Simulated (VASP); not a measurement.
# CoSi16 (a cell with a defect) in VASP: further runs

CoSi16 (a cell with a defect) is run at these levels: LDA; tasks: single point.

All numbers are computed with VASP 6.6.1; they aren't measurements. Logs are shortened: lines on timing, memory, paths and dates and some standing lists are left out, and cuts for length are marked.

### 1 The cell of the first run

The cell holds a defect, 17 atoms: a = 7.679 Å, b = 7.679 Å, c = 7.679 Å, α = 60.00°, β = 60.00°, γ = 60.00°.

### 2 Single point, LDA, collinear spin, ferromagnetic start

File INCAR:

```
SYSTEM = CoSi16
ALGO     = Normal         ! electronic algorithm
EDIFF    = 1E-7           ! SCF threshold, eV
ENCUT    = 520            ! plane-wave cutoff, eV
ISIF     = 2              ! what is computed and relaxed
ISMEAR   = 0              ! smearing method
ISPIN    = 2              ! spin polarisation
LASPH    = .True.         ! aspherical terms in the spheres
LCHARG   = .False.        ! write CHGCAR
LMAXMIX  = 4              ! l up to which the mixer works
LORBIT   = 11             ! projections on sites
LREAL    = Auto         
LWAVE    = .False.        ! write WAVECAR
MAGMOM   = 0 0 0 0 0 0 0 0 0 0 0 0 0 0 0 0 1 ! initial moments
NBANDS   = 54             ! bands
NELM     = 150            ! most SCF steps
PREC     = Accurate       ! precision mode
SIGMA    = 0.05           ! smearing width, eV
```

File KPOINTS:

```
k-points
0
Gamma
  2 2 2
  0 0 0
```

File POSCAR:

```
CoSi16
1.0
    0.0000000000      5.4300000000      5.4300000000
    5.4300000000      0.0000000000      5.4300000000
    5.4300000000      5.4300000000      0.0000000000
Si Co
16 1
Direct
    0.0008043166     -0.0023234717      0.0008387200
    0.1254652182      0.1245017264      0.1254498056
   -0.0020033840      0.0009138553      0.5006716067
    0.1252302815      0.1247078469      0.6247422649
    0.0008724728      0.5009319389      0.0008732262
    0.1249738277      0.6251534881      0.1249959659
    0.0007867917      0.5009933860      0.4974668224
    0.1255788070      0.6255995751      0.6243993071
    0.5007097981      0.0009604966     -0.0021797833
    0.6247041093      0.1246632871      0.1252639244
    0.5002626321      0.0006865378      0.5003161083
    0.6251704702      0.1241133678      0.6250602922
    0.4974398911      0.5009772485      0.0008089363
    0.6244058851      0.6256025000      0.1255657687
    0.5013693340      0.4959590383      0.5013784300
    0.6244216500      0.6255444041      0.6244190981
    0.3762617986      0.8694536748      0.3757036065
```

Potentials or basis: VASP PAW LDA potentials, release 64 (Si, Co).

Launch:

```console
$ cat potpaw_LDA.64/Si/POTCAR potpaw_LDA.64/Co/POTCAR > POTCAR
$ mpirun -np 1 vasp_std > vasp.out
```

OUTCAR:

```text
SYSTEM = CoSi16
   EDIFF = 1E-7
   ENCUT = 520
   ISIF = 2
   ISMEAR = 0
   ISPIN = 2
   LASPH = .True.
   LORBIT = 11
   LREAL = Auto
   NELM = 150
   PREC = Accurate

 ion  position               nearest neighbor table
   1  0.001  0.998  0.001-   6 2.34   2 2.36   4 2.36  10 2.36
   2  0.125  0.125  0.125-   3 2.35   9 2.35   1 2.36   5 2.36  17 2.72
   3  0.998  0.001  0.501-  12 2.34   4 2.35   2 2.35   8 2.35  17 2.37
   4  0.125  0.125  0.625-  11 2.35   3 2.35   1 2.36   7 2.36  17 2.74
   5  0.001  0.501  0.001-   6 2.34   2 2.36  14 2.36   8 2.36
   6  0.125  0.625  0.125-   5 2.34  13 2.34   7 2.34   1 2.34
   7  0.001  0.501  0.497-   6 2.34   4 2.36   8 2.36  16 2.36
   8  0.126  0.626  0.624-   3 2.35  15 2.36   7 2.36   5 2.36  17 2.69
   9  0.501  0.001  0.998-  12 2.34  10 2.35   2 2.35  14 2.35  17 2.37
  10  0.625  0.125  0.125-  11 2.35   9 2.35   1 2.36  13 2.36  17 2.73
  11  0.500  0.001  0.500-  12 2.34   4 2.35  10 2.35  16 2.35  17 2.38
  12  0.625  0.124  0.625-  15 2.33   9 2.34   3 2.34  11 2.34
  13  0.497  0.501  0.001-   6 2.34  10 2.36  14 2.36  16 2.36
  14  0.624  0.626  0.126-   9 2.35  15 2.36  13 2.36   5 2.36  17 2.68
  15  0.501  0.496  0.501-  12 2.33  17 2.34  16 2.36   8 2.36  14 2.36
  16  0.624  0.626  0.624-  11 2.35  15 2.36   7 2.36  13 2.36  17 2.70
  17  0.376  0.869  0.376-  15 2.34   9 2.37   3 2.37  11 2.38  14 2.68   8 2.69  16 2.70   2 2.72
                            10 2.73   4 2.74

  LATTYP: Found a face centered cubic cell.
 ALAT       =    10.8600000000

  Lattice vectors:

 A1 = (   0.0000000000,   5.4300000000,   5.4300000000)
 A2 = (   5.4300000000,   0.0000000000,   5.4300000000)
 A3 = (   5.4300000000,   5.4300000000,   0.0000000000)

Analysis of symmetry for initial positions (statically):
=====================================================================
 Subroutine PRICEL returns:
 Original cell was already a primitive cell.

 Routine SETGRP: Setting up the symmetry group for a
 face centered cubic supercell.

 Subroutine GETGRP returns: Found  1 space group operations
 (whereof  1 operations were pure point group operations)
 out of a pool of 48 trial point group operations.

The static configuration has the point symmetry C_1 .

Analysis of symmetry for dynamics (positions and initial velocities):
=====================================================================
 Subroutine PRICEL returns:
 Original cell was already a primitive cell.

 Routine SETGRP: Setting up the symmetry group for a
 face centered cubic supercell.

 Subroutine GETGRP returns: Found  1 space group operations
 (whereof  1 operations were pure point group operations)
 out of a pool of 48 trial point group operations.

The dynamic configuration has the point symmetry C_1 .

Analysis of structural, dynamic, and magnetic symmetry:
=====================================================================
 Subroutine PRICEL returns:
 Original cell was already a primitive cell.

 Routine SETGRP: Setting up the symmetry group for a
 face centered cubic supercell.

 Subroutine GETGRP returns: Found  1 space group operations
 (whereof  1 operations were pure point group operations)
 out of a pool of 48 trial point group operations.

The overall configuration has the point symmetry C_1 .

 Subroutine INISYM returns: Found  1 space group operations
 (whereof  1 operations are pure point group operations),
 and found     1 'primitive' translations

----------------------------------------------------------------------------------------

                                     Primitive cell

  volume of cell :     320.2060

  direct lattice vectors                    reciprocal lattice vectors
     0.000000000  5.430000000  5.430000000    -0.092081031  0.092081031  0.092081031
     5.430000000  0.000000000  5.430000000     0.092081031 -0.092081031  0.092081031
     5.430000000  5.430000000  0.000000000     0.092081031  0.092081031 -0.092081031

  length of vectors
     7.679179644  7.679179644  7.679179644     0.159489025  0.159489025  0.159489025

  position of ions in fractional coordinates (direct lattice)
     0.000804317  0.997676528  0.000838720
     0.125465218  0.124501726  0.125449806
     0.997996616  0.000913855  0.500671607
     0.125230282  0.124707847  0.624742265
[... 76 lines left out ...]
   NGX,Y,Z   is equivalent  to a cutoff of  12.99, 12.99, 12.99 a.u.
   NGXF,Y,Z  is equivalent  to a cutoff of  25.98, 25.98, 25.98 a.u.
 SYSTEM =  CoSi16
   PREC   = accura    normal or accurate (medium, high low for compatibility)
   ISTART =      0    job   : 0-new  1-cont  2-samecut
   ICHARG =      2    charge: 1-file 2-atom 10-const
   ISPIN  =      2    spin polarized calculation?
   LNONCOLLINEAR =      F non collinear calculations
   LSORBIT =      F    spin-orbit coupling
   LASPH  =      T    aspherical Exc in radial PAW
   ENCUT  =  520.0 eV  38.22 Ry    6.18 a.u.  14.28 14.28 14.28*2*pi/ulx,y,z
[... 21 lines left out ...]
     AMIX_MAG =   1.60;   BMIX_MAG =  1.00
  volume/ion in A,a.u.               =      18.84       127.11
  Fermi-wavevector in a.u.,A,eV,Ry     =   1.000090  1.889897 13.608288  1.000181
  Thomas-Fermi vector in A             =   2.132424
   LORBIT       =     11    0 simple, 1 ext, 2 COOP (PROOUT), +10 PAW based schemes
   GGA     = CA    functional components
   LHFCALC =     F    Hartree Fock is set to
   AEXX    =    0.0000 exact exchange contribution
   IVDW    =     0    specifies the selected vdW correction
   LEPSILON=     F    determine dielectric tensor
   LRPA    =     F    only Hartree local field effects (RPA)
 spin polarized calculation
 Gauss-broadening in eV      SIGMA  =   0.05
  energy-cutoff  :      520.00
  volume of cell :      320.21
 maximum number of plane-waves:      8646
 NGX is ok and might be reduce to    60

 number of electron      73.0000002 magnetization       0.4125867

 Free energy of the ion-electron system (eV)
  ---------------------------------------------------
  ext. energy  EPLUGINS =         0.00000000
  ---------------------------------------------------
  free energy    TOTEN  =      -101.13980718 eV

  energy without entropy =     -101.12239334  energy(sigma->0) =     -101.13110026

 E-fermi :   6.3519     XC(G=0):  -9.8744

 val. band max:        6.3284100146   @ k =   0.0000   0.0000   0.0000
 cond. band min:       6.4070983804   @ k =   0.0000   0.5000   0.5000
 fundamental gap:      0.0786883657
 Fermi energy:         6.3519247464

 spin component 1

 k-point     1 :       0.0000    0.0000    0.0000
  band No.  band energies     occupation
      1      -5.9392      1.00000
      2      -3.5731      1.00000
      3      -3.5688      1.00000
      4      -3.5674      1.00000
      5      -3.5314      1.00000
      6      -1.9429      1.00000
[... 397 lines left out ...]
     47      10.3606      0.00000
     48      10.4181      0.00000
 Fermi energy:         6.3519247464

 spin component 2

 k-point     1 :       0.0000    0.0000    0.0000
  band No.  band energies     occupation
      1      -5.9265      1.00000
      2      -3.5586      1.00000
      3      -3.5550      1.00000
      4      -3.5537      1.00000
      5      -3.5215      1.00000
      6      -1.9318      1.00000
[... 397 lines left out ...]
     47      10.3741      0.00000
     48      10.4310      0.00000
 [bands above 48 left out]

------------------------ aborting loop because EDIFF is reached ----------------------------------------

  FORCE on cell =-STRESS in cart. coord.  units (eV):
  Direction    XX          YY          ZZ          XY          YZ          ZX
  --------------------------------------------------------------------------------------
  -------------------------------------------------------------------------------------
  Total       -3.9974032     -4.0245675     -4.0042904     -0.0510195     -0.0544425      0.0478429
  in kB      -20.0013381    -20.1372573    -20.0357990     -0.2552803     -0.2724075      0.2393858
  external PRESSURE =     -20.0581315 kB  Pullay stress =       0.0000000 kB

 VOLUME and BASIS-vectors are now :
 -----------------------------------------------------------------------------
  energy-cutoff  :      520.00
  volume of cell :      320.21
      direct lattice vectors                 reciprocal lattice vectors
     0.000000000  5.430000000  5.430000000    -0.092081031  0.092081031  0.092081031
     5.430000000  0.000000000  5.430000000     0.092081031 -0.092081031  0.092081031
     5.430000000  5.430000000  0.000000000     0.092081031  0.092081031 -0.092081031

 POSITION                                       TOTAL-FORCE (eV/Angst)
 -----------------------------------------------------------------------------------
      5.42194      0.00892      5.42175        -0.003843      0.007604     -0.004617
      1.35724      1.36247      1.35732        -0.016755      0.047118     -0.014299
      2.72361      8.13777      5.42408         0.079768     -0.068878     -0.046132
      4.06951      4.07235      1.35716        -0.044390      0.006184     -0.015727
      2.72480      0.00948      2.72480         0.020270      0.014155      0.019782
      4.07331      1.35734      4.07319        -0.005436      0.001423     -0.004659
[... 9 lines left out ...]
      6.78730      6.78121      6.78732        -0.021741     -0.053074     -0.019825
      6.76120      4.08317      6.76424         0.002150     -0.001288      0.001966
 -----------------------------------------------------------------------------------
    total drift:                                0.001463     -0.001100      0.001204

  FREE ENERGIE OF THE ION-ELECTRON SYSTEM (eV)
  ---------------------------------------------------
  free  energy   TOTEN  =      -101.1398071757 eV

  energy  without entropy=     -101.1223933392  energy(sigma->0) =     -101.13110026

 total charge

# of ion       s       p       d       tot
------------------------------------------
    1        0.751   0.947   0.000   1.697
    2        0.742   0.951   0.000   1.693
    3        0.738   0.970   0.000   1.709
    4        0.742   0.951   0.000   1.694
    5        0.752   0.944   0.000   1.696
    6        0.746   0.973   0.000   1.719
[... 9 lines left out ...]
   16        0.742   0.951   0.000   1.693
   17        0.386   0.409   7.582   8.378
--------------------------------------------------
tot         12.311  15.673   7.582  35.565

 magnetization (x)

# of ion       s       p       d       tot
------------------------------------------
    1       -0.000   0.002   0.000   0.002
    2        0.000   0.004   0.000   0.005
    3        0.000   0.011   0.000   0.011
    4        0.000   0.004   0.000   0.004
    5       -0.000   0.002   0.000   0.002
    6       -0.000   0.001   0.000   0.001
[... 9 lines left out ...]
   16        0.000   0.005   0.000   0.005
   17        0.000   0.001   0.210   0.211
--------------------------------------------------
tot          0.001   0.084   0.210   0.295
```

Run time: 23 min. Hardware: 1 thread of Intel Xeon 8259CL, shared host; peak memory 0.52 GiB.

What came out:

```yaml
Free_energy: -101.1398 eV
Pressure: -2.0 GPa
Largest_force: 0.116 eV/Å
Net_moment: 0.41 μB per cell
Site_moments: Si +0.00, +0.01 (each value once); Co +0.21 μB
Valence_electrons_inside_the_program's_atomic_spheres: Si 1.70, 1.69, 1.71, 1.72 (each value once); Co 8.38
```

Forces in eV/Å, atoms in the order of the input:
```
Si  -0.004  0.008 -0.005
Si  -0.017  0.047 -0.014
Si   0.080 -0.069 -0.046
Si  -0.044  0.006 -0.016
Si   0.020  0.014  0.020
Si  -0.005  0.001 -0.005
Si  -0.007 -0.015  0.018
Si  -0.020  0.011  0.056
Si  -0.045 -0.070  0.078
Si  -0.018  0.006 -0.045
Si   0.076  0.049  0.073
Si  -0.014  0.006 -0.012
Si   0.018 -0.016 -0.009
Si   0.057  0.010 -0.018
Si  -0.056  0.065 -0.058
Si  -0.022 -0.053 -0.020
Co   0.002 -0.001  0.002
```

Levels at points of the mesh, in eV from the Fermi level:
Spin up:
| k point | band 33 | band 34 | band 35 | band 36 | band 37 | band 38 | band 39 | band 40 | band 41 | band 42 |
| --- | --- | --- | --- | --- | --- | --- | --- | --- | --- | --- |
| (0.00, 0.00, 0.00) | -0.30 | -0.07 | -0.07 | -0.05 | -0.03 | -0.03 | 0.59 | 0.59 | 0.78 | 0.78 |
| (0.50, 0.00, 0.00) | -1.14 | -0.69 | -0.65 | -0.14 | -0.13 | 0.72 | 1.22 | 1.31 | 1.33 | 1.48 |
| (0.00, 0.50, 0.00) | -1.16 | -0.67 | -0.66 | -0.13 | -0.13 | 0.72 | 1.24 | 1.32 | 1.32 | 1.48 |
| (0.00, 0.00, 0.50) | -1.14 | -0.69 | -0.65 | -0.14 | -0.13 | 0.72 | 1.22 | 1.31 | 1.33 | 1.48 |
| (0.50, 0.50, 0.50) | -1.13 | -0.69 | -0.66 | -0.14 | -0.12 | 0.72 | 1.22 | 1.31 | 1.33 | 1.48 |
| (0.50, 0.50, 0.00) | -1.49 | -1.01 | -0.76 | -0.74 | 0.06 | 0.79 | 1.26 | 2.03 | 2.03 | 2.06 |
| (0.00, 0.50, 0.50) | -1.49 | -1.01 | -0.76 | -0.74 | 0.06 | 0.79 | 1.26 | 2.03 | 2.03 | 2.06 |
| (0.50, 0.00, 0.50) | -1.49 | -1.01 | -0.75 | -0.75 | 0.06 | 0.79 | 1.26 | 2.03 | 2.03 | 2.06 |
Spin down:
| k point | band 34 | band 35 | band 36 | band 37 | band 38 | band 39 |
| --- | --- | --- | --- | --- | --- | --- |
| (0.00, 0.00, 0.00) | -0.04 | -0.04 | -0.02 | 0.06 | 0.06 | 0.64 |
| (0.50, 0.00, 0.00) | -0.61 | -0.57 | -0.04 | -0.03 | 0.74 | 1.24 |
| (0.00, 0.50, 0.00) | -0.59 | -0.58 | -0.04 | -0.04 | 0.74 | 1.26 |
| (0.00, 0.00, 0.50) | -0.61 | -0.57 | -0.04 | -0.03 | 0.74 | 1.24 |
| (0.50, 0.50, 0.50) | -0.60 | -0.57 | -0.04 | -0.03 | 0.74 | 1.23 |
| (0.50, 0.50, 0.00) | -0.84 | -0.66 | -0.64 | 0.20 | 0.81 | 1.29 |
| (0.00, 0.50, 0.50) | -0.84 | -0.66 | -0.64 | 0.20 | 0.81 | 1.29 |
| (0.50, 0.00, 0.50) | -0.84 | -0.65 | -0.65 | 0.20 | 0.81 | 1.29 |

Caveat: the k points lie up to 0.50 Å⁻¹ apart.

### 3 Single point, LDA, collinear spin, ferromagnetic start

File INCAR:

```
  PREC = Accurate
  ENCUT = 520
  EDIFF = 1E-6
  ISMEAR = 0
  SIGMA = 0.05
  LREAL = Auto
  LASPH = T
  NELM = 150
  ALGO = Normal
  ISIF = 2
  LWAVE = F
  LCHARG = T
  ISPIN = 2
  MAGMOM = 0 0 0 0 0 0 0 0 0 0 0 0 0 0 0 0 1
  LORBIT = 11
  LMAXMIX = 4
  LELF = T
  LVHAR = T
  NBANDS = 54
```

File KPOINTS:

```
regular mesh
0
Gamma
  2 2 2
```

File POSCAR:

```
CoSi16
1.0
    0.0000000000      5.4300000000      5.4300000000
    5.4300000000      0.0000000000      5.4300000000
    5.4300000000      5.4300000000      0.0000000000
Si Co
16 1
Direct
   -0.0010576310     -0.0003763255      0.0004770987
    0.1235665279      0.1238010687      0.1242741358
    0.0000729404      0.0002160455      0.4997076054
    0.1237435476      0.1238252753      0.6278141077
    0.0003635440      0.4991819642      0.0005360441
    0.1242761970      0.6269238411      0.1242436242
    0.0004542744      0.4991709680      0.4996130214
    0.1275474337      0.6239007020      0.6241627953
    0.4988483914      0.0005843391      0.0005941344
    0.6262267671      0.1246277926      0.1245021484
    0.4989679980      0.0005553174      0.4998111809
    0.6238286012      0.1275793357      0.6242487361
    0.4993873960      0.4997971558      0.0003677982
    0.6241021038      0.6242810207      0.1274308441
    0.5000371015      0.5000737881      0.4999364941
    0.6241866521      0.6242700167      0.6241029751
    0.2483570949      1.2494058148      0.2507132160
```

Potentials or basis: VASP PAW LDA potentials, release 64 (Si, Co).

Launch:

```console
$ cat potpaw_LDA.64/Si/POTCAR potpaw_LDA.64/Co/POTCAR > POTCAR
$ mpirun -np 1 vasp_std > vasp.out
```

Wall time 21 min (1 thread of Intel Xeon 8259CL, shared host); peak memory 0.51 GiB.

The run converged. Its results:

- Free energy: -101.1394 eV
- Pressure: -2.0 GPa
- Largest force: 0.119 eV/Å
- Net moment: -0.38 μB per cell
- Site moments: Si -0.00, -0.01 (each value once); Co -0.19 μB
- Valence electrons inside the program's atomic spheres: Si 1.69, 1.71, 1.70, 1.72 (each value once); Co 8.38

Forces on the atoms (eV/Å):
```
Si   0.000 -0.002 -0.004
Si  -0.070 -0.068 -0.063
Si  -0.001 -0.002  0.059
Si   0.070  0.072 -0.061
Si  -0.003  0.055 -0.008
Si   0.067 -0.063  0.076
Si  -0.054 -0.001 -0.008
Si  -0.016  0.016  0.018
Si   0.053 -0.005 -0.010
Si  -0.064  0.068  0.073
Si   0.001 -0.053 -0.009
Si   0.016 -0.014  0.018
Si   0.000 -0.003 -0.049
Si   0.016  0.018 -0.010
Si   0.001 -0.002 -0.006
Si  -0.017 -0.015 -0.011
Co   0.001 -0.002 -0.005
```

Levels at points of the mesh, in eV from the Fermi level:
Spin up:
| k point | band 32 | band 33 | band 34 | band 35 | band 36 | band 37 | band 38 | band 39 | band 40 | band 41 |
| --- | --- | --- | --- | --- | --- | --- | --- | --- | --- | --- |
| (0.00, 0.00, 0.00) | -0.93 | -0.28 | -0.04 | -0.03 | -0.03 | 0.06 | 0.06 | 0.63 | 0.64 | 0.81 |
| (0.50, 0.00, 0.00) | -1.10 | -1.10 | -0.59 | -0.59 | -0.04 | -0.04 | 0.74 | 1.24 | 1.34 | 1.34 |
| (0.00, 0.50, 0.00) | -1.11 | -1.10 | -0.59 | -0.58 | -0.04 | -0.04 | 0.74 | 1.24 | 1.33 | 1.34 |
| (0.00, 0.00, 0.50) | -1.11 | -1.10 | -0.60 | -0.58 | -0.04 | -0.04 | 0.74 | 1.24 | 1.33 | 1.34 |
| (0.50, 0.50, 0.50) | -1.11 | -1.10 | -0.59 | -0.59 | -0.04 | -0.04 | 0.74 | 1.25 | 1.33 | 1.34 |
| (0.50, 0.50, 0.00) | -1.47 | -1.39 | -0.85 | -0.66 | -0.65 | 0.20 | 0.82 | 1.29 | 2.04 | 2.04 |
| (0.00, 0.50, 0.50) | -1.47 | -1.39 | -0.85 | -0.65 | -0.65 | 0.19 | 0.82 | 1.29 | 2.04 | 2.04 |
| (0.50, 0.00, 0.50) | -1.47 | -1.39 | -0.85 | -0.66 | -0.65 | 0.19 | 0.82 | 1.29 | 2.04 | 2.04 |
Spin down:
```tsv
k point	band 34	band 35	band 36	band 37	band 38	band 39	band 40	band 41
(0.00, 0.00, 0.00)	-0.06	-0.05	-0.05	-0.03	-0.03	0.59	0.59	0.78
(0.50, 0.00, 0.00)	-0.67	-0.66	-0.12	-0.12	0.73	1.22	1.32	1.32
(0.00, 0.50, 0.00)	-0.67	-0.66	-0.13	-0.12	0.73	1.22	1.32	1.32
(0.00, 0.00, 0.50)	-0.67	-0.66	-0.13	-0.12	0.72	1.23	1.32	1.32
(0.50, 0.50, 0.50)	-0.67	-0.66	-0.13	-0.12	0.72	1.23	1.32	1.32
(0.50, 0.50, 0.00)	-1.00	-0.75	-0.74	0.07	0.79	1.26	2.03	2.03
(0.00, 0.50, 0.50)	-1.00	-0.74	-0.74	0.06	0.79	1.26	2.03	2.03
(0.50, 0.00, 0.50)	-1.00	-0.75	-0.74	0.06	0.79	1.26	2.03	2.03
```

Caveat: the k points lie up to 0.50 Å⁻¹ apart.
